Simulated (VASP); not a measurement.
# Mg2Si (Fm-3m) in VASP: elastic constants with LDA

Aim: the elastic constants of Mg2Si with LDA.

Program: VASP 6.6.1. These are calculated values, not measurements. Logs are shortened: lines on timing, memory, paths and dates and some standing lists are left out, and cuts for length are marked.

## 1. The cell of the first run

Symmetry: Fm-3m, No. 225, cubic system. Conventional cell: a = 6.195 Å, b = 6.195 Å, c = 6.195 Å, α = 90.00°, β = 90.00°, γ = 90.00°. Mg (site symmetry -43m) has 4 Si at 2.68 Å and 6 Mg at 3.10 Å within 3.5 Å. Si (site symmetry m-3m) has 8 Mg at 2.68 Å within 3.5 Å.

## 2. Elastic constants, LDA

Input file INCAR:

```
PREC = Accurate
ENCUT = 600
EDIFF = 1E-8
ISMEAR = -1
SIGMA = 0.1
LREAL = F
LASPH = T
NELM = 120
ALGO = Normal
ISIF = 3
LWAVE = F
LCHARG = F
GGA = CA
NBANDS = 11
IBRION = 6
NFREE = 2
POTIM = 0.015
NSW = 1
GGA_COMPAT = F
```

Input file KPOINTS:

```
regular mesh
0
Gamma
  12 12 12
```

Input file POSCAR:

```
Mg2Si
1.0
    0.0000000000      3.0972902325      3.0972902325
    3.0972902325      0.0000000000      3.0972902325
    3.0972902325      3.0972902325      0.0000000000
Mg Si
2 1
Direct
    0.2500000000      0.2500000000      0.2500000000
    0.7500000000      0.7500000000      0.7500000000
    0.0000000000      0.0000000000      0.0000000000
```

Potentials or basis: VASP PAW LDA potentials, release 64 (Mg, Si).

Launch:

```sh
$ cat potpaw_LDA.64/Mg/POTCAR potpaw_LDA.64/Si/POTCAR > POTCAR
$ mpirun -np 1 vasp_std > vasp.out
```

OUTCAR:

```text
PREC = Accurate
   ENCUT = 600
   EDIFF = 1E-8
   ISMEAR = -1
   LREAL = F
   LASPH = T
   NELM = 120
   ISIF = 3
   GGA = CA
   IBRION = 6
   NFREE = 2
   POTIM = 0.015
   NSW = 1

 ion  position               nearest neighbor table
   1  0.250  0.250  0.250-   3 2.68   3 2.68   3 2.68   3 2.68   2 3.10   2 3.10   2 3.10   2 3.10
                             2 3.10   2 3.10
   2  0.750  0.750  0.750-   3 2.68   3 2.68   3 2.68   3 2.68   1 3.10   1 3.10   1 3.10   1 3.10
                             1 3.10   1 3.10
   3  0.000  0.000  0.000-   2 2.68   2 2.68   2 2.68   1 2.68   1 2.68   1 2.68   2 2.68   1 2.68

  LATTYP: Found a face centered cubic cell.
 ALAT       =     6.1945804650

  Lattice vectors:

 A1 = (   0.0000000000,   3.0972902325,   3.0972902325)
 A2 = (   3.0972902325,   0.0000000000,   3.0972902325)
 A3 = (   3.0972902325,   3.0972902325,   0.0000000000)

Analysis of symmetry for initial positions (statically):
=====================================================================
 Subroutine PRICEL returns:
 Original cell was already a primitive cell.

 Routine SETGRP: Setting up the symmetry group for a
 face centered cubic supercell.

 Subroutine GETGRP returns: Found 48 space group operations
 (whereof 48 operations were pure point group operations)
 out of a pool of 48 trial point group operations.

The static configuration has the point symmetry O_h .

Analysis of symmetry for dynamics (positions and initial velocities):
=====================================================================
 Subroutine PRICEL returns:
 Original cell was already a primitive cell.

 Routine SETGRP: Setting up the symmetry group for a
 face centered cubic supercell.

 Subroutine GETGRP returns: Found 48 space group operations
 (whereof 48 operations were pure point group operations)
 out of a pool of 48 trial point group operations.

The dynamic configuration has the point symmetry O_h .

 Subroutine INISYM returns: Found 48 space group operations
 (whereof 48 operations are pure point group operations),
 and found     1 'primitive' translations

----------------------------------------------------------------------------------------

                                     Primitive cell

  volume of cell :      59.4259

  direct lattice vectors                    reciprocal lattice vectors
     0.000000000  3.097290232  3.097290232    -0.161431433  0.161431433  0.161431433
     3.097290232  0.000000000  3.097290232     0.161431433 -0.161431433  0.161431433
     3.097290232  3.097290232  0.000000000     0.161431433  0.161431433 -0.161431433

  length of vectors
     4.380229853  4.380229853  4.380229853     0.279607444  0.279607444  0.279607444

  position of ions in fractional coordinates (direct lattice)
     0.250000000  0.250000000  0.250000000
     0.750000000  0.750000000  0.750000000
     0.000000000  0.000000000  0.000000000

  ion indices of the primitive-cell ions
   primitive index   ion index
                 1           1
                 2           2
                 3           3

----------------------------------------------------------------------------------------

 KPOINTS: regular mesh

Automatic generation of k-mesh.
 Grid dimensions read from file:
 generate k-points for:   12   12   12

 Generating k-lattice:

  Cartesian coordinates                     Fractional coordinates (reciprocal lattice)
    -0.013452619  0.013452619  0.013452619     0.083333333  0.000000000  0.000000000
     0.013452619 -0.013452619  0.013452619     0.000000000  0.083333333  0.000000000
     0.013452619  0.013452619 -0.013452619     0.000000000  0.000000000  0.083333333

  Length of vectors
     0.023300620  0.023300620  0.023300620

  Shift w.r.t. Gamma in fractional coordinates (k-lattice)
     0.000000000  0.000000000  0.000000000

 Subroutine IBZKPT returns following result:
 ===========================================

 Found     72 irreducible k-points:

 Following reciprocal coordinates:
            Coordinates               Weight
  0.000000  0.000000  0.000000      1.000000
  0.083333  0.000000  0.000000      8.000000
  0.166667  0.000000  0.000000      8.000000
  0.250000  0.000000  0.000000      8.000000
[... 64 lines left out ...]
   GGA     = CA    functional components
   LHFCALC =     F    Hartree Fock is set to
   AEXX    =    0.0000 exact exchange contribution
   IVDW    =     0    specifies the selected vdW correction
   LEPSILON=     F    determine dielectric tensor
   LRPA    =     F    only Hartree local field effects (RPA)
 finite differences with symmetry
 non-spin polarized calculation
  energy-cutoff  :      600.00
  volume of cell :       59.43
 maximum number of plane-waves:      2012
   NGX = 17   NGY = 17   NGZ = 17

--------------------------------------- Ionic step        1  -------------------------------------------

 number of electron       8.0000000 magnetization

 Free energy of the ion-electron system (eV)
  ---------------------------------------------------
  ext. energy  EPLUGINS =         0.00000000
  ---------------------------------------------------
  free energy    TOTEN  =       -10.12744975 eV

  energy without entropy =      -10.12139489  energy(sigma->0) =      -10.12442232

------------------------ aborting loop because EDIFF is reached ----------------------------------------

  FORCE on cell =-STRESS in cart. coord.  units (eV):
  Direction    XX          YY          ZZ          XY          YZ          ZX
  --------------------------------------------------------------------------------------
  -------------------------------------------------------------------------------------
  Total        0.6283209      0.6283209      0.6283209      0.0000000      0.0000000     -0.0000000
  in kB       16.9401151     16.9401151     16.9401151      0.0000000      0.0000000     -0.0000000
  external PRESSURE =      16.9401151 kB  Pullay stress =       0.0000000 kB
[... 92 lines left out ...]
  FREE ENERGIE OF THE ION-ELECTRON SYSTEM (eV)
  ---------------------------------------------------
  free  energy   TOTEN  =       -10.1123801463 eV

  energy  without entropy=      -10.1061255664  energy(sigma->0) =      -10.10925286

[... ionic steps 4 to 14 ...]

--------------------------------------- Ionic step       15  -------------------------------------------

 number of electron       8.0000000 magnetization

------------------------ aborting loop because EDIFF is reached ----------------------------------------
[... 69 lines left out ...]
--------------------------------------- Ionic step       17  -------------------------------------------

 number of electron       8.0000000 magnetization

 Free energy of the ion-electron system (eV)
  ---------------------------------------------------
  ext. energy  EPLUGINS =         0.00000000
  ---------------------------------------------------
  free energy    TOTEN  =       -10.12676476 eV

  energy without entropy =      -10.12070885  energy(sigma->0) =      -10.12373680

 E-fermi :   4.0666     XC(G=0):  -9.2444

 val. band max:        4.0338101472   @ k =   0.0000   0.5000   0.5000
 cond. band min:       4.2204447810   @ k =   0.4167   0.4167   0.0000
 fundamental gap:      0.1866346338
 Fermi energy:         4.0665533391

 k-point     1 :       0.0000    0.0000    0.0000
  band No.  band energies     occupation
      1      -5.4936      2.00000
      2       3.9567      1.49991
      3       3.9567      1.49991
      4       3.9572      1.49820
      5       6.1580      0.00000
      6       6.5718      0.00000
      7       6.5721      0.00000
      8       6.5721      0.00000
      9       9.6785      0.00000
     10       9.6789      0.00000
     11      10.9338      0.00000
[... 309 lines left out ...]
 k-point    24 :      -0.4167    0.1667    0.0000
  band No.  band energies     occupation
      1      -3.7740      2.00000
      2      -0.7827      2.00000
      3       1.7609      2.00000
      4       2.9063      1.99998
      5       5.5811      0.00000
      6       7.1753      0.00000
      7       7.3591      0.00000
      8       9.7234      0.00000
      9      10.5947      0.00000
     10      11.0024      0.00000
     11      11.9245      0.00000

 [... further k-points ...]

------------------------ aborting loop because EDIFF is reached ----------------------------------------

  FORCE on cell =-STRESS in cart. coord.  units (eV):
  Direction    XX          YY          ZZ          XY          YZ          ZX
  --------------------------------------------------------------------------------------
  -------------------------------------------------------------------------------------
  Total        0.6287119      0.6304485      0.6304485      0.0000000      0.0000000      0.0000000
  in kB       16.9506574     16.9974770     16.9974770      0.0000000      0.0000000      0.0000000
  external PRESSURE =      16.9818705 kB  Pullay stress =       0.0000000 kB
[... 18 lines left out ...]
  FREE ENERGIE OF THE ION-ELECTRON SYSTEM (eV)
  ---------------------------------------------------
  free  energy   TOTEN  =       -10.1267647600 eV

  energy  without entropy=      -10.1207088464  energy(sigma->0) =      -10.12373680

 INTERNAL STRAIN TENSORS FROM STRAINED CELLS
 ============================================

 INTERNAL STRAIN TENSOR FOR ION    1 for displacements in x,y,z  (eV/Angst):
          X           Y           Z          XY          YZ          ZX
  --------------------------------------------------------------------------------
  x     0.00000     0.00000     0.00000    -0.00000    -2.67292    -0.00000
  y    -0.00000     0.00000     0.00000    -0.00000     0.00000    -2.67311
  z    -0.00000    -0.00000    -0.00000    -2.67310     0.00000     0.00000

 INTERNAL STRAIN TENSORS FROM DISPLACED ATOMS
 ============================================

 INTERNAL STRAIN TENSOR FOR ION    1 for displacements in x,y,z  (eV/Angst):
          X           Y           Z          XY          YZ          ZX
  --------------------------------------------------------------------------------
  x     0.00000     0.00000     0.00000     0.00000    -2.65996     0.00000
  y    -0.00000    -0.00000    -0.00000     0.00000     0.00000    -2.65996
  z     0.00000     0.00000     0.00000    -2.65996     0.00000     0.00000

 INTERNAL STRAIN TENSOR FOR ION    3 for displacements in x,y,z  (eV/Angst):
          X           Y           Z          XY          YZ          ZX
  --------------------------------------------------------------------------------
  x     0.00000     0.00000     0.00000     0.00000     0.00000     0.00000
  y     0.00000     0.00000     0.00000     0.00000     0.00000     0.00000
  z     0.00000     0.00000     0.00000     0.00000     0.00000     0.00000

 Eigenvectors and eigenvalues of the dynamical matrix
 ----------------------------------------------------

   1 f  =    9.142829 THz    57.446087 2PiTHz  304.971941 cm-1    37.811685 meV
             X         Y         Z           dx          dy          dz
      1.548645  1.548645  1.548645     0.000000    0.000000   -0.427910
      4.645935  4.645935  4.645935     0.000000    0.000000   -0.427910
      0.000000  0.000000  0.000000     0.000000    0.000000    0.796106
[... 43 lines left out ...]
   9 f/i=    0.000225 THz     0.001415 2PiTHz    0.007510 cm-1     0.000931 meV
             X         Y         Z           dx          dy          dz
      1.548645  1.548645  1.548645    -0.233754   -0.512105    0.000000
      4.645935  4.645935  4.645935    -0.233754   -0.512105   -0.000000
      0.000000  0.000000  0.000000    -0.251288   -0.550517    0.000000

--------------------------------------------------------------------------------------------------------

 ELASTIC MODULI CONTR FROM IONIC RELAXATION (kBar)
 Direction    XX          YY          ZZ          XY          YZ          ZX
 --------------------------------------------------------------------------------
 XX          -0.0000     -0.0000     -0.0000      0.0000      0.0000     -0.0000
 YY          -0.0000     -0.0000     -0.0000      0.0000      0.0000     -0.0000
 ZZ          -0.0000     -0.0000     -0.0000      0.0000      0.0000     -0.0000
 XY           0.0000      0.0000      0.0000    -57.1231      0.0000      0.0000
 YZ           0.0000      0.0000      0.0000      0.0000    -57.1231      0.0000
 ZX          -0.0000     -0.0000     -0.0000      0.0000      0.0000    -57.1231
 --------------------------------------------------------------------------------

 TOTAL ELASTIC MODULI (kBar)
 Direction    XX          YY          ZZ          XY          YZ          ZX
 --------------------------------------------------------------------------------
 XX        1310.3215    322.7500    322.7500      0.0000      0.0000     -0.0000
 YY         322.7500   1310.3215    322.7500      0.0000      0.0000     -0.0000
 ZZ         322.7500    322.7500   1310.3215      0.0000      0.0000     -0.0000
 XY           0.0000      0.0000      0.0000    498.0085      0.0000      0.0000
 YZ           0.0000      0.0000      0.0000      0.0000    498.0085      0.0000
 ZX          -0.0000     -0.0000     -0.0000      0.0000      0.0000    498.0085
 --------------------------------------------------------------------------------
```

Run time: 45 min. Hardware: 1 thread of Oxide Virtual Turin-like, shared host; peak memory 0.67 GiB.

Results:

```
Elastic constants C11, C12, C44 : 133, 34, 50 GPa
Voigt bulk modulus              : 67 GPa
Highest phonon frequency at Γ   : 305 cm⁻¹
```

Phonon frequencies in cm⁻¹ (negative: imaginary):
```tsv
q point	frequencies
(0.000, 0.000, 0.000)	0 0 0 273 273 273 305 305 305
```

Elastic tensor in Voigt notation (GPa, in the Cartesian axes of the cell as first typed):
```
133  34  34   0   0   0
 34 133  34   0   0   0
 34  34 133   0   0   0
  0   0   0  50   0   0
  0   0   0   0  50   0
  0   0   0   0   0  50
```

Clamped-ion elastic tensor (GPa):
```
133  34  34   0   0   0
 34 133  34   0   0   0
 34  34 133   0   0   0
  0   0   0  56   0   0
  0   0   0   0  56   0
  0   0   0   0   0  56
```

On the elastic constants: the cell is under a pressure of 1.7 GPa, the mean of the first three numbers on the first "in kB" line of OUTCAR. By convention, VASP's IBRION = 6 tables give the curvature of the energy in logarithmic strain, while the moduli and stability follow from the slopes of stress against strain. In a stressed cell the two differ by the pressure in the nine constants of the upper-left block (C11, C12, …, C33). So 1.7 GPa was added to those nine, and the others, such as C44, are unchanged. That makes C11 133 GPa in place of 131, and the Voigt bulk modulus 67 GPa in place of 65. The table in the OUTCAR excerpt is as VASP printed it.

Caveat: the cell is under stress, which shifts elastic constants.
